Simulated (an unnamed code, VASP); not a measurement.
**Two plane-wave programs on CaF2**

File INCAR:

```
SYSTEM = CaF2
ALGO = Normal
EDIFF = 1E-7
ENCUT = 520
GGA = PE
ISIF = 2
ISMEAR = 0
LASPH = .TRUE.
LCHARG = .TRUE.
LELF = .TRUE.
LREAL = .FALSE.
LVHAR = .TRUE.
LWAVE = .FALSE.
NBANDS = 19
NELM = 60
PREC = Accurate
SIGMA = 0.05
```

KPOINTS

```
k-points
0
G
  8 8 8
  0 0 0
```

The input POSCAR:

```
CaF2
1.0
    0.0000000000      2.9497500000      2.6220000000
    2.9497500000      0.0000000000      2.6220000000
    2.9497500000      2.9497500000      0.0000000000
Ca F
1 2
Direct
    0.0000000000      0.0000000000      0.0000000000
    0.2500000000      0.2500000000      0.2500000000
    0.7500000000      0.7500000000      0.7500000000
```

Input for the unnamed code:

```yaml
crystal:
  lattice:
    - [0.0, 2.94975, 2.622]
    - [2.94975, 0.0, 2.622]
    - [2.94975, 2.94975, 0.0]
  atoms:
    - { symbol: Ca, position: [0.0, 0.0, 0.0] }
    - { symbol: F, position: [0.25, 0.25, 0.25] }
    - { symbol: F, position: [0.75, 0.75, 0.75] }
basis:
  ecutwfc: 420
kpoints:
  mp_grid: { grid: [8, 8, 8] }
hamiltonian:
  xc: pbe
scf:
  occupations: { method: gaussian, width: 0.05 }
output:
  forces: true
  stress: true
  eigenvalues: true
```

Change from the starting cell: strain +0.080 along x and y, -0.040 along z, atoms carried along.

Alike in both runs: task single point; functional PBE; k mesh 8 × 8 × 8; occupations gaussian, width 0.05 eV; no spin polarisation.

|  | VASP | unnamed code |
| --- | --- | --- |
| version | VASP 6.6.1 | unnamed code |
| potentials or method | VASP PAW PBE potentials, release 64 (Ca_sv, F), cutoff 520 eV | scalar-relativistic, plane waves, PAW |
| valence electrons in the cell | 24 | 24 |

|  | VASP | unnamed code | unnamed code less VASP |
| --- | --- | --- | --- |
| gap on the k mesh at the Fermi level (eV) | 5.98 | 6.00 | +0.019 |
| least direct gap on the mesh (eV) | 6.13 | 6.15 | +0.018 |
| pressure (GPa) | -5.4 | -5.4 | -0.06 |
| traceless stress, the component that is largest in VASP (GPa) | 8.15 | 8.20 | +0.055 |

How long it took:

- unnamed code: 3.6 s of wall time on 1 thread (processor not recorded), started by `dft run input.yaml --threads 1 --pin off --max-ram 1228MiB --backend cpu --events-out ev --progress --plain --runs-dir out`.

Each time is that of a single run on a shared host, so it is rough. A run may also have computed things that aren't shown. The unnamed code was a development build. These times show the scale of the cost.
